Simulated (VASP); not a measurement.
# SiC: relaxation of cell and atoms with r2SCAN

The system is SiC.

```
CELL_PARAMETERS angstrom
0.00000 2.17900 2.17900
2.17900 0.00000 2.17900
2.17900 2.17900 0.00000
ATOMIC_POSITIONS crystal
Si 0.00000 0.00000 0.00000
C 0.25000 0.25000 0.25000
```

```json
{
 "Program": "VASP 6.6.1",
 "Task": "relaxation of cell and atoms",
 "Functional": "r2SCAN",
 "Potentials or basis": "VASP PAW PBE potentials, release 64 (Si, C)",
 "Cutoff": "660 eV",
 "k mesh": "10 × 10 × 10",
 "Occupations": "gaussian, width 0.02 eV",
 "Spin": "no spin polarisation",
 "Dipole correction": "no",
 "Further INCAR settings": "ALGO = Normal; EDIFF = 1e-07; IBRION = 2; EDIFFG = -0.002; NSW = 100; ISIF = 3"
}
```

```yaml
Relaxed_volume: 10.32 Å³/atom
Relaxed_cell: a = 3.079 Å, b = 3.079 Å, c = 3.079 Å, α = 60.00°, β = 60.00°, γ = 60.00°
Space_group_after_relaxing_to_0.1_Å: F-43m (No. 216)
Energy_gained_by_relaxing: 0.1 meV/atom
Ionic_steps: 3
Pressure_after_relaxing: 0.0 GPa
Band_gap_on_the_k_mesh: 1.73 eV (least direct gap 5.06 eV)
```

Step by step:
```
step  energy change (eV)  largest force (eV/Å)  pressure (GPa)  volume (Å³)
   1              0.0000                0.0000           -0.66        20.69
   2              0.0000                0.0000            0.75        20.56
   3             -0.0001                0.0000            0.00        20.63
```

Final structure:
```
Si C
1.0
     0.00000    2.17687    2.17687
     2.17687    0.00000    2.17687
     2.17687    2.17687    0.00000
Si C
1 1
Cartesian
  0.0000 0.0000 0.0000
  1.0884 1.0884 1.0884
```

Levels at points of the mesh, in eV from the valence-band top:
```csv
k point,band 1,band 2,band 3,band 4,band 5,band 6,band 7,band 8
"(0.00, 0.00, 0.00)",-16.20,0.00,0.00,0.00,6.87,7.87,7.87,7.87
"(0.50, 0.00, 0.00)",-12.57,-8.83,-1.11,-1.11,6.02,7.77,7.77,10.97
"(0.50, 0.50, 0.00)",-11.10,-8.06,-3.34,-3.34,1.72,4.84,15.17,15.17
```

It took 2.6 min on 1 thread of Intel Xeon 8481C (shared host), peak memory 0.17 GiB.

Caveat: the PAW data sets were made with another functional, which shifts forces and pressure a little. r2SCAN opens gaps a little over a GGA but as a rule still falls short of measured ones.
